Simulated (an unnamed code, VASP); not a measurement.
One calculation of GaP, two programs

```
CELL_PARAMETERS angstrom
-0.01389 2.70613 2.73123
2.70613 -0.01389 2.73123
2.69224 2.69224 0.00000
ATOMIC_POSITIONS crystal
Ga 0.99923 0.99923 0.00077
P 0.25077 0.25077 0.24923
```

Change from the starting cell: strained cell.

Alike in both runs: task relaxation of the atoms; functional PBEsol; k mesh 8 × 8 × 8; occupations gaussian, width 0.02 eV; no spin polarisation.

```csv
,VASP,unnamed code
version,VASP 6.6.1,unnamed code
potentials or method,"VASP PAW PBE potentials, release 64 (Ga_d, P), cutoff 450 eV","scalar-relativistic, plane waves, PAW"
valence electrons in the cell,18,18
```

```tsv
	VASP	unnamed code	unnamed code less VASP
gap on the k mesh at the Fermi level, each at its own relaxed structure (eV)	1.41	1.41	-0.004
```

VASP's potentials were made for PBE, not for PBEsol, and the unnamed code warns of the same on its side. The unnamed code's warnings: stress scf threshold loose.

How long it took:

- unnamed code: 5.9 s of wall time on 4 threads of an Arm Neoverse N1, started by `dft run input.yaml --threads 4 --pin off --max-ram 10240MiB --backend cpu --events-out ev --progress --plain --runs-dir out`.

Each run was timed once on a host shared with other jobs, which can slow it. The unnamed code's time covers its whole relaxation, of 2 steps. The unnamed code was a development build. These times show the scale of the cost.
